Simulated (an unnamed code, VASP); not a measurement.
Si3As2: VASP beside the unnamed code

```
Si As
1.0
     3.47481    0.00000    0.00000
     0.00000    5.99009    0.00000
     0.00000    0.00000    7.75168
Si As
3 2
Direct
  0.00000 0.22730 0.50000
  0.00000 0.77270 0.50000
  0.50000 0.50000 0.50000
  0.00000 0.00000 0.74748
  0.00000 0.00000 0.25252
```

Alike in both runs: task relaxation of cell and atoms; functional PBE; k mesh 6 × 4 × 2; occupations gaussian, width 0.1 eV; no spin polarisation.

|  | VASP | unnamed code |
| --- | --- | --- |
| version | VASP 6.6.1 | unnamed code |
| potentials or method | VASP PAW PBE potentials, release 64 (Si, As) | scalar-relativistic, plane waves, PAW |
| plane-wave cutoff (eV) | 600 | 420 |
| valence electrons in the cell | 22 | 42 |

|  | VASP | unnamed code | unnamed code less VASP |
| --- | --- | --- | --- |
| gap on the k mesh at the Fermi level, each at its own relaxed structure (eV) | none | none | - |
| relaxed volume (Å³/atom) | 33.33 | 33.78 | +0.444 |
| relaxed length of the cell vector where the two differ most in proportion (Å) | 8.112 | 8.356 | +0.2437 |

A gap of «none» marks a metal or a gap that the smearing closes. VASP's potentials hold 22 valence electrons a cell and the unnamed code's 42, so a difference there can come from the potentials and not from the codes.

The k mesh is coarse, so the values compare programs but aren't converged.

Cost of the runs:

|  | VASP | unnamed code |
| --- | --- | --- |
| wall time | not given | 84 s |
| run on | 1 core | 1 thread |
| processor | Intel Xeon 8259CL | Intel Xeon at 2.7 GHz |
| launch command | `mpirun -np 1 vasp_std > vasp.out` | `dft run input.yaml --threads 1 --pin off --max-ram 2560MiB --backend cpu --events-out ev --progress --plain --runs-dir out` |

Each time is that of a single run on a host shared with other jobs, which can slow it. The unnamed code's time covers its whole relaxation, of 9 steps. The unnamed code was a development build.
